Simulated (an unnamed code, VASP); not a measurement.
Two plane-wave programs on Y2CF2

```
CELL_PARAMETERS angstrom
3.65923 0.00000 0.00000
-1.82961 3.16898 0.00000
0.00000 0.00000 6.47463
ATOMIC_POSITIONS crystal
Y 0.33333 0.66667 0.20968
Y 0.66667 0.33333 0.79032
C 0.00000 0.00000 0.00000
F 0.33333 0.66667 0.61822
F 0.66667 0.33333 0.38178
```

Alike in both runs: task relaxation of cell and atoms; functional PBEsol; k mesh 9 × 9 × 4; occupations gaussian, width 0.02 eV; no spin polarisation.

```csv
,VASP,unnamed code
version,VASP 6.6.1,unnamed code
potentials or method,"VASP PAW PBE potentials, release 64 (Y_sv, C, F)","scalar-relativistic, plane waves, PAW"
plane-wave cutoff (eV),600,420
valence electrons in the cell,40,40
```

|  | VASP | unnamed code | unnamed code less VASP |
| --- | --- | --- | --- |
| gap on the k mesh at the Fermi level, each at its own relaxed structure (eV) | 1.10 | 1.10 | -0.001 |
| relaxed volume (Å³/atom) | 14.39 | 14.41 | +0.026 |
| relaxed length of the cell vector where the two differ most in proportion (Å) | 6.320 | 6.328 | +0.0089 |

VASP's potentials were made for PBE, not for PBEsol.

How long it took:

|  | VASP | unnamed code |
| --- | --- | --- |
| wall time | not given | 26 s |
| run on | 1 core | 2 threads |
| processor | Intel Xeon Platinum 8259CL (Skylake/Cascade Lake) | Arm Neoverse V1 |
| launch command | `mpirun -np 1 vasp_std > vasp.out` | `dft run input.yaml --threads 2 --pin off --max-ram 5120MiB --backend cpu --events-out ev --progress --plain --runs-dir out` |

Each run was timed once on a shared host, so it is rough. The unnamed code's time covers its whole relaxation, of 10 steps. The unnamed code was a development build.
